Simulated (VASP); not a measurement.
# Sc in VASP: relaxation of the atoms with PBEsol

Aim: the relaxation of the atoms of Sc with PBEsol.

Everything below comes from runs of VASP 6.6.1. Logs are shortened: lines on timing, memory, paths and dates and some standing lists are left out, and cuts for length are marked.

## 1. The cell of the first run

The cell holds a slab with vacuum, 5 atoms: a = 3.277 Å, b = 3.277 Å, c = 27.165 Å, α = 90.00°, β = 90.00°, γ = 120.00°.

## 2. Relaxation of the atoms, PBEsol

Contents of INCAR:

```
ALGO = Normal ; DIPOL = 0.5 0.5 0.500
EDIFF = 1E-6 ; EDIFFG = -0.03
ENCUT = 520 ; GGA = PS
IBRION = 2 ; IDIPOL = 3
ISIF = 2 ; ISMEAR = 0
LASPH = True ; LCHARG = False
LDIPOL = True ; LREAL = False
LWAVE = False ; NELM = 60
NSW = 90 ; PREC = Accurate
SIGMA = 0.1
```

Contents of KPOINTS:

```
k-points
0
Gamma
  9 9 1
```

Contents of POSCAR:

```
Sc
1.0
    3.2769193512      0.0000000000      0.0000000000
   -1.6384596756      2.8378954042      0.0000000000
    0.0000000000      0.0000000000     27.1650156205
Sc
5
Selective dynamics
Direct
    0.6666666667      0.3333333333      0.3129024521  F F F
    0.3333333333      0.6666666667      0.4064512261  F F F
    0.6666666667      0.3333333333      0.5000000000  T T T
    0.3333333333      0.6666666667      0.5935487739  T T T
    0.6666666667      0.3333333333      0.6870975479  T T T
```

Potentials or basis: VASP PAW PBE potentials, release 64 (Sc_sv).

The run is started by

```sh
$ cat potpaw_PBE.64/Sc_sv/POTCAR > POTCAR
$ mpirun -np 1 vasp_std > vasp.out
```

OUTCAR:

```text
EDIFF = 1E-6
   EDIFFG = -0.03
   ENCUT = 520
   GGA = PS
   IBRION = 2
   ISIF = 2
   ISMEAR = 0
   LASPH = True
   LREAL = False
   NELM = 60
   NSW = 90
   PREC = Accurate

 ion  position               nearest neighbor table
   1  0.667  0.333  0.313-   2 3.17   2 3.17   2 3.17
   2  0.333  0.667  0.406-   3 3.17   3 3.17   3 3.17   1 3.17   1 3.17   1 3.17
   3  0.667  0.333  0.500-   2 3.17   4 3.17   2 3.17   4 3.17   2 3.17   4 3.17
   4  0.333  0.667  0.594-   3 3.17   3 3.17   3 3.17   5 3.17   5 3.17   5 3.17
   5  0.667  0.333  0.687-   4 3.17   4 3.17   4 3.17

  LATTYP: Found a hexagonal cell.
 ALAT       =     3.2769193512
 C/A-ratio  =     8.2898029244

  Lattice vectors:

 A1 = (   3.2769193512,   0.0000000000,   0.0000000000)
 A2 = (  -1.6384596756,   2.8378954042,   0.0000000000)
 A3 = (   0.0000000000,   0.0000000000,  27.1650156205)

Analysis of symmetry for initial positions (statically):
=====================================================================
 Subroutine PRICEL returns:
 Original cell was already a primitive cell.

 Routine SETGRP: Setting up the symmetry group for a
 hexagonal supercell.

 Subroutine GETGRP returns: Found 12 space group operations
 (whereof 12 operations were pure point group operations)
 out of a pool of 24 trial point group operations.

The static configuration has the point symmetry D_3h.

Analysis of symmetry for dynamics (positions and initial velocities):
=====================================================================
 Subroutine PRICEL returns:
 Original cell was already a primitive cell.

 Routine SETGRP: Setting up the symmetry group for a
 hexagonal supercell.

 Subroutine GETGRP returns: Found 12 space group operations
 (whereof 12 operations were pure point group operations)
 out of a pool of 24 trial point group operations.

The dynamic configuration has the point symmetry D_3h.

Analysis of constrained symmetry for selective dynamics:
=====================================================================
 Subroutine PRICEL returns:
 Original cell was already a primitive cell.

 Routine SETGRP: Setting up the symmetry group for a
 hexagonal supercell.

[... 137 lines left out ...]

 number of electron      55.0000016 magnetization

 Free energy of the ion-electron system (eV)
  ---------------------------------------------------
  ext. energy  EPLUGINS =         0.00000000
  ---------------------------------------------------
  free energy    TOTEN  =       -31.43090275 eV

  energy without entropy =      -31.35192847  energy(sigma->0) =      -31.39141561

------------------------ aborting loop because EDIFF is reached ----------------------------------------

  FORCE on cell =-STRESS in cart. coord.  units (eV):
  Direction    XX          YY          ZZ          XY          YZ          ZX
  --------------------------------------------------------------------------------------
  -------------------------------------------------------------------------------------
  Total       -1.0828983     -1.0828983     -0.6303670      0.0000000     -0.0000000      0.0000000
  in kB       -6.8679349     -6.8679349     -3.9979004      0.0000000     -0.0000000      0.0000000
  external PRESSURE =      -5.9112567 kB  Pullay stress =       0.0000000 kB
[... 28 lines left out ...]
 number of electron      55.0000019 magnetization

------------------------ aborting loop because EDIFF is reached ----------------------------------------

 vacuum level on the upper side and lower side of the slab       (xc-potential included)        -0.010        -0.001

  FORCE on cell =-STRESS in cart. coord.  units (eV):
  Direction    XX          YY          ZZ          XY          YZ          ZX
  --------------------------------------------------------------------------------------
  -------------------------------------------------------------------------------------
  Total       -1.0541111     -1.0541111     -0.5886366      0.0000000      0.0000000      0.0000000
  in kB       -6.6853613     -6.6853613     -3.7332386      0.0000000      0.0000000      0.0000000
  external PRESSURE =      -5.7013204 kB  Pullay stress =       0.0000000 kB
[... 137 lines left out ...]
  FREE ENERGIE OF THE ION-ELECTRON SYSTEM (eV)
  ---------------------------------------------------
  free  energy   TOTEN  =       -31.4372025648 eV

  energy  without entropy=      -31.3584026716  energy(sigma->0) =      -31.39780262

 dipolmoment           0.000000      0.000000      0.009202 electrons x Angstroem

--------------------------------------- Ionic step        6  -------------------------------------------

 number of electron      55.0000010 magnetization

 dipolmoment           0.000000      0.000000     -0.002063 electrons x Angstroem

 Free energy of the ion-electron system (eV)
  ---------------------------------------------------
  ext. energy  EPLUGINS =         0.00000000
  ---------------------------------------------------
  free energy    TOTEN  =       -31.43747959 eV

  energy without entropy =      -31.35872697  energy(sigma->0) =      -31.39810328

 E-fermi :   0.0454     XC(G=0):  -5.4589

 val. band max:        0.0408741322   @ k =   0.2222   0.0000   0.0000
 cond. band min:       0.0521365024   @ k =   0.3333   0.1111   0.0000
 fundamental gap:      0.0112623702
 Fermi energy:         0.0453835982

 k-point     1 :       0.0000    0.0000    0.0000
  band No.  band energies     occupation
      1     -49.4901      2.00000
      2     -49.4273      2.00000
      3     -49.0299      2.00000
      4     -48.9410      2.00000
      5     -48.8886      2.00000
      6     -28.2998      2.00000
[... 421 lines left out ...]
     32       0.5521      0.00000
     33       0.5731      0.00000

------------------------ aborting loop because EDIFF is reached ----------------------------------------

 vacuum level on the upper side and lower side of the slab       (xc-potential included)        -0.029         0.012

  FORCE on cell =-STRESS in cart. coord.  units (eV):
  Direction    XX          YY          ZZ          XY          YZ          ZX
  --------------------------------------------------------------------------------------
  -------------------------------------------------------------------------------------
  Total       -0.9664971     -0.9664971     -0.4610831      0.0000000      0.0000000      0.0000000
  in kB       -6.1296975     -6.1296975     -2.9242718      0.0000000      0.0000000      0.0000000
  external PRESSURE =      -5.0612223 kB  Pullay stress =       0.0000000 kB
[... 20 lines left out ...]
  FREE ENERGIE OF THE ION-ELECTRON SYSTEM (eV)
  ---------------------------------------------------
  free  energy   TOTEN  =       -31.4374795878 eV

  energy  without entropy=      -31.3587269653  energy(sigma->0) =      -31.39810328

 reached required accuracy - stopping structural energy minimisation

 vacuum level on the upper side and lower side of the slab         3.570         3.611
```

It took 18 min on 1 thread of Oxide Virtual Turin-like, shared host; peak memory 0.35 GiB.

Results:

```yaml
Free_energy: -31.4375 eV
Energy_gained_by_relaxing: 1.3 meV/atom
Ionic_steps: 6
Band_gap_on_the_k_mesh: zero (an odd number of electrons rules out a gap without spin polarisation)
```

Step by step:
```tsv
step	energy change (eV)	largest force on free atoms (eV/Å)	pressure (GPa)
1	0.0000	0.1967	-0.59
2	-0.0026	0.1411	-0.57
3	-0.0056	0.0596	-0.53
4	-0.0059	0.0750	-0.51
5	-0.0063	0.0515	-0.51
6	-0.0066	0.0272	-0.51
```

Final structure:
```xyz
5
Lattice="3.2769 0.0000 0.0000 -1.6385 2.8379 0.0000 0.0000 0.0000 27.1650" Properties=species:S:1:pos:R:3 pbc="T T T"
Sc    1.6385    0.9460    8.5000
Sc    0.0000    1.8919   11.0413
Sc    1.6385    0.9460   13.5945
Sc    0.0000    1.8919   16.1612
Sc    1.6385    0.9460   18.6304
```

Caveat: the PAW data sets were made with another functional, which shifts forces and pressure a little.
